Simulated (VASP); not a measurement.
# ZrSiO3 (Pm-3m) in VASP: notebook, part 2 of 2

VASP 6.6.1. The steps go on from the part before.

### 3 Single point, r2SCAN

This run uses another cell than the first one, of 9.29 Å³/atom.

POSCAR

```
ZrSiO3
1.0
    3.5952233409      0.0000000000      0.0000000000
    0.0000000000      3.5952233409      0.0000000000
    0.0000000000      0.0000000000      3.5952233409
Zr Si O
1 1 3
Direct
    0.0000000000      0.0000000000      0.0000000000
    0.5000000000      0.5000000000      0.5000000000
    0.5000000000      0.5000000000      0.0000000000
    0.0000000000      0.5000000000      0.5000000000
    0.5000000000      0.0000000000      0.5000000000
```

INCAR.step1

```
PREC     = Accurate       # precision mode
ENCUT    = 660            # plane-wave cutoff, eV
ISMEAR   = 1              # smearing method
SIGMA    = 0.05           # smearing width, eV
LREAL    = F              # projectors in reciprocal space
LASPH    = T              # aspherical terms in the spheres
NELM     = 120            # most SCF steps
NBANDS   = 25             # bands
GGA      = PE             # functional
ALGO     = Normal         # electronic algorithm
EDIFF    = 1E-5           # SCF threshold, eV
LWAVE    = T              # write WAVECAR
LCHARG   = F              # write CHGCAR
GGA_COMPAT= F
```

INCAR.step2

```
PREC     = Accurate       # precision mode
ENCUT    = 660            # plane-wave cutoff, eV
EDIFF    = 1E-6           # SCF threshold, eV
ISMEAR   = 1              # smearing method
SIGMA    = 0.05           # smearing width, eV
LREAL    = F              # projectors in reciprocal space
LASPH    = T              # aspherical terms in the spheres
NELM     = 120            # most SCF steps
ALGO     = Normal         # electronic algorithm
ISIF     = 2              # what is computed and relaxed
LWAVE    = F              # write WAVECAR
LCHARG   = F              # write CHGCAR
METAGGA  = R2SCAN         # meta-GGA
LMIXTAU  = T            
NBANDS   = 25             # bands
ISTART   = 1            
GGA_COMPAT= F
```

KPOINTS

```
regular mesh
0
Gamma
  5 5 5
```

Potentials or basis: VASP PAW PBE potentials, release 64 (Zr_sv, Si, O).

On the command line:

```
> cat potpaw_PBE.64/Zr_sv/POTCAR potpaw_PBE.64/Si/POTCAR potpaw_PBE.64/O/POTCAR > POTCAR
> cp INCAR.step1 INCAR
> mpirun -np 1 vasp_std > vasp.out
> cp INCAR.step2 INCAR
> mpirun -np 1 vasp_std > vasp.out
```

OUTCAR:

```text
PREC = Accurate
   ENCUT = 660
   EDIFF = 1E-6
   ISMEAR = 1
   LREAL = F
   LASPH = T
   NELM = 120
   ISIF = 2
   METAGGA = R2SCAN
   ISTART = 1

 ion  position               nearest neighbor table
   1  0.000  0.000  0.000-   3 2.54   4 2.54   5 2.54   4 2.54   5 2.54   3 2.54   4 2.54   4 2.54
                             3 2.54   5 2.54   5 2.54   3 2.54   2 3.11   2 3.11   2 3.11   2 3.11
   2  0.500  0.500  0.500-   3 1.80   4 1.80   5 1.80   3 1.80   5 1.80   4 1.80   1 3.11   1 3.11
                             1 3.11   1 3.11   1 3.11   1 3.11   1 3.11   1 3.11
   3  0.500  0.500  0.000-   2 1.80   2 1.80   1 2.54   1 2.54   1 2.54   1 2.54
   4  0.000  0.500  0.500-   2 1.80   2 1.80   1 2.54   1 2.54   1 2.54   1 2.54
   5  0.500  0.000  0.500-   2 1.80   2 1.80   1 2.54   1 2.54   1 2.54   1 2.54

  LATTYP: Found a simple cubic cell.
 ALAT       =     3.5952233409

  Lattice vectors:

 A1 = (   3.5952233409,   0.0000000000,   0.0000000000)
 A2 = (   0.0000000000,   3.5952233409,   0.0000000000)
 A3 = (   0.0000000000,   0.0000000000,   3.5952233409)

Analysis of symmetry for initial positions (statically):
[... 165 lines left out ...]
 E-fermi :  14.1519     XC(G=0): -13.1914

 val. band max:       14.1518915515   @ k =   0.4000   0.0000   0.0000
 cond. band min:      14.1617575077   @ k =   0.4000   0.2000   0.2000
 fundamental gap:      0.0098659562
 Fermi energy:        14.1519282873

 k-point     1 :       0.0000    0.0000    0.0000
  band No.  band energies     occupation
      1     -38.8675      2.00000
      2     -16.2594      2.00000
      3     -16.2594      2.00000
      4     -16.2594      2.00000
      5     -13.3823      2.00000
      6      -9.9052      2.00000
[... 269 lines left out ...]
     24      19.7632      0.00000
     25      19.7632      0.00000

------------------------ aborting loop because EDIFF is reached ----------------------------------------

  FORCE on cell =-STRESS in cart. coord.  units (eV):
  Direction    XX          YY          ZZ          XY          YZ          ZX
  --------------------------------------------------------------------------------------
  -------------------------------------------------------------------------------------
  Total        0.7145542      0.7145542      0.7145542     -0.0000000     -0.0000000      0.0000000
  in kB       24.6358844     24.6358844     24.6358844     -0.0000000     -0.0000000      0.0000000
  external PRESSURE =      24.6358844 kB  Pullay stress =       0.0000000 kB

 VOLUME and BASIS-vectors are now :
 -----------------------------------------------------------------------------
  energy-cutoff  :      660.00
  volume of cell :       46.47
      direct lattice vectors                 reciprocal lattice vectors
     3.595223341  0.000000000  0.000000000     0.278146837  0.000000000  0.000000000
     0.000000000  3.595223341  0.000000000     0.000000000  0.278146837  0.000000000
     0.000000000  0.000000000  3.595223341     0.000000000  0.000000000  0.278146837

 POSITION                                       TOTAL-FORCE (eV/Angst)
 -----------------------------------------------------------------------------------
      0.00000      0.00000      0.00000         0.000000      0.000000      0.000000
      1.79761      1.79761      1.79761         0.000000      0.000000      0.000000
      1.79761      1.79761      0.00000         0.000000      0.000000      0.000000
      0.00000      1.79761      1.79761         0.000000      0.000000      0.000000
      1.79761      0.00000      1.79761         0.000000      0.000000      0.000000
 -----------------------------------------------------------------------------------
    total drift:                                0.000000      0.000000     -0.000000

  FREE ENERGIE OF THE ION-ELECTRON SYSTEM (eV)
  ---------------------------------------------------
  free  energy   TOTEN  =       -59.5220469733 eV

  energy  without entropy=      -59.5205637828  energy(sigma->0) =      -59.52155258
```

OUTCAR.step1:

```text
PREC = Accurate
   ENCUT = 660
   ISMEAR = 1
   LREAL = F
[... 498 lines left out ...]
      1.79761      1.79761      1.79761         0.000000      0.000000      0.000000
      1.79761      1.79761      0.00000         0.000000      0.000000      0.000000
      0.00000      1.79761      1.79761         0.000000      0.000000      0.000000
      1.79761      0.00000      1.79761         0.000000      0.000000      0.000000
 -----------------------------------------------------------------------------------
    total drift:                                0.000000      0.000000     -0.000000

  FREE ENERGIE OF THE ION-ELECTRON SYSTEM (eV)
  ---------------------------------------------------
  free  energy   TOTEN  =       -37.7691680081 eV

  energy  without entropy=      -37.7678002488  energy(sigma->0) =      -37.76871209
```

Run time: 66 s. Hardware: 1 thread of Intel Xeon 8481C, shared host; peak memory 0.18 GiB.

Results:

| Property | Result |
| --- | --- |
| Free energy | -59.5220 eV |
| Pressure | 2.5 GPa |
| Band gap on the k mesh | zero (bands 17 and 18 overlap by 2.50 eV) |

Levels at points of the mesh, in eV from the Fermi level:
```csv
k point,band 15,band 16,band 17,band 18,band 19,band 20
"(0.00, 0.00, 0.00)",-7.12,-7.12,-2.28,-2.28,-1.33,-0.56
```

Caveat: the PAW data sets were made with another functional, which shifts forces and pressure a little.
